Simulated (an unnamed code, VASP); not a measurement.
# C in VASP and in the unnamed code

```
C
1.0
     0.00000    1.76580    1.76580
     1.76580    0.00000    1.76580
     1.76580    1.76580    0.00000
C
2
Direct
  0.00000 0.00000 0.00000
  0.25000 0.25000 0.25000
```

Alike in both runs: functional LDA; k mesh 10 × 10 × 10; occupations gaussian, width 0.1 eV; no spin polarisation.

The unnamed code relaxed the structure, and its values are those at the end. VASP's run is a single point on that final structure, the one shown.

|  | VASP | unnamed code |
| --- | --- | --- |
| version | VASP 6.6.1 | unnamed code |
| potentials or method | VASP PAW LDA potentials, release 64 (C_h) | scalar-relativistic, plane waves, PAW |
| plane-wave cutoff (eV) | 1300 | 420 |
| valence electrons in the cell | 8 | 8 |

VASP gave:

| Property | Result |
| --- | --- |
| gap on the k mesh at the Fermi level (eV) | 4.21 |
| least direct gap on the mesh (eV) | 5.63 |
| pressure (GPa) | 1.0 |

Problem. Estimate the unnamed code's values.

Solution. gap on the k mesh at the Fermi level (eV): 4.21; least direct gap on the mesh (eV): 5.62; pressure (GPa): -0.1.

The unnamed code warns that its potentials were made for another functional, while VASP's fit it. LDA's correlation is that of Perdew and Zunger in VASP and of Perdew and Wang (1992) in the unnamed code.

Run times:

- unnamed code: 0.95 s of wall time on 2 threads of an AMD EPYC 7R13 (Zen 3), started by `dft run input.yaml --threads 2 --pin off --max-ram 32768MiB --backend cpu --events-out ev --progress --plain --runs-dir out`.

Each run was timed once on a host shared with other jobs, which can slow it. The unnamed code's time covers its whole relaxation, of 4 steps. The unnamed code was a development build. These times show the scale of the cost.
